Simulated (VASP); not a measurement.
Set up this calculation in VASP 6.6.1, as the native input.

| Quantity | Value |
| --- | --- |
| Task | single point |
| Functional | PBE |
| Dispersion | D3(BJ) |
| Potentials or basis | VASP PAW PBE potentials, release 64 (Pt, Se) |
| Cutoff | 400 eV |
| k mesh | 9 × 9 × 1 |
| Occupations | gaussian, width 0.1 eV |
| Spin | no spin polarisation |
| Hubbard terms | Pt d U = 3.0 eV |
| Dipole correction | yes |
| Further INCAR settings | ALGO = Normal; EDIFF = 1e-06; NBANDS = 18; NELMDL = -8 |

The structure of PtSe2 lies in POSCAR:

```
PtSe2
1.0
    3.5659183294      0.0000000000      0.0000000000
   -1.7829591647      3.0881758611      0.0000000000
    0.0000000000      0.0000000000     23.5292622539
Pt Se
1 2
Direct
    0.0000000000      0.0000000000      0.2553125338
    0.3333333333      0.6666666667      0.3193738523
    0.3333333333      0.6666666667      0.1912512152
```

One way to write it, as run:

INCAR

```
  PREC = Accurate
  ENCUT = 400
  EDIFF = 1E-6
  ISMEAR = 0
  SIGMA = 0.1
  LREAL = False
  LASPH = True
  NELM = 200
  ALGO = Normal
  ISIF = 2
  LWAVE = False
  LCHARG = True
  LMAXMIX = 4
  LDAU = True
  LDAUTYPE = 2
  LDAUL = 2 -1
  LDAUU = 3 0
  LDAUJ = 0 0
  LDAUPRINT = 1
  LDIPOL = True
  IDIPOL = 3
  DIPOL = 0.5 0.5 0.255
  GGA = PE
  IVDW = 12
  LELF = True
  LVHAR = True
  LVACPOTAV = True
  NBANDS = 18
  GGA_COMPAT = False
  NELMDL = -8
```

KPOINTS

```
Automatic mesh
0
Gamma
  9 9 1
```

Potentials or basis: VASP PAW PBE potentials, release 64 (Pt, Se).

Command:

```bash
$ cat potpaw_PBE.64/Pt/POTCAR potpaw_PBE.64/Se/POTCAR > POTCAR
$ mpirun -np 1 vasp_std > vasp.out
```

It gave:

```yaml
Largest_force: 0.232 eV/Å
Band_gap_on_the_k_mesh: zero (bands 11 and 12 overlap by 0.84 eV)
Dispersion_energy_per_atom: -0.312 eV
```

Caveat: spin-orbit coupling is left out, which moves the levels of the heavy elements; U without spin polarisation on a metal has little footing.

Run time: 120 s on 1 thread of Intel Xeon 8259CL, on a shared host, peak memory 0.3 GiB.
